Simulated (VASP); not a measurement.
A run of VASP 6.6.1 is set up as follows.

POSCAR

```
GaSb
1.0
    0.0383234850      3.0658788000      3.0658788000
    3.0658788000      0.0383234850      3.0658788000
    3.1042022850      3.1042022850      0.0000000000
Ga Sb
1 1
Direct
    0.0016519811      0.0016519811     -0.0016519811
    0.2483480189      0.2483480189      0.2516519811
```

File INCAR.step1:

```
  PREC = Accurate
  ENCUT = 550
  ISMEAR = -1
  SIGMA = 0.02
  LREAL = False
  LASPH = True
  NELM = 120
  NBANDS = 21
  GGA = PE
  ALGO = Normal
  EDIFF = 1E-5
  LWAVE = True
  LCHARG = False
  GGA_COMPAT = False
```

INCAR.step2

```
  PREC = Accurate
  ENCUT = 550
  EDIFF = 1E-6
  ISMEAR = -1
  SIGMA = 0.02
  LREAL = False
  LASPH = True
  NELM = 120
  ALGO = Normal
  ISIF = 2
  LWAVE = False
  LCHARG = False
  METAGGA = R2SCAN
  LMIXTAU = True
  NBANDS = 21
  ISTART = 1
  GGA_COMPAT = False
```

Contents of KPOINTS:

```
regular mesh
0
Gamma
  8 8 8
```

Potentials or basis: VASP PAW PBE potentials, release 64 (Ga_d, Sb_d_GW).

Command:

```console
$ cat potpaw_PBE.64/Ga_d/POTCAR potpaw_PBE.64/Sb_d_GW/POTCAR > POTCAR
$ cp INCAR.step1 INCAR
$ mpirun -np 1 vasp_std > vasp.out
$ cp INCAR.step2 INCAR
$ mpirun -np 1 vasp_std > vasp.out
```

What does it give for the band gap on the k mesh?

0.29 eV.

What does it give for the pressure?

0.0 GPa.

Stress tensor (GPa, compression positive):
```
 0.03 -1.11  0.00
-1.11  0.03  0.00
 0.00  0.00  0.00
```

Caveat: the cell differs from its parent crystal (shear xy strain +2.5%); the PAW data sets were made with another functional, which shifts forces and pressure a little; spin-orbit coupling is left out, which moves the levels of the heavy elements. A k mesh can miss the band edges.

Run time: the r2SCAN single point behind this (2 atoms in its input) took 7.5 min on one MPI rank of Intel Xeon Platinum 8259CL (Skylake/Cascade Lake). The host was shared with other jobs.
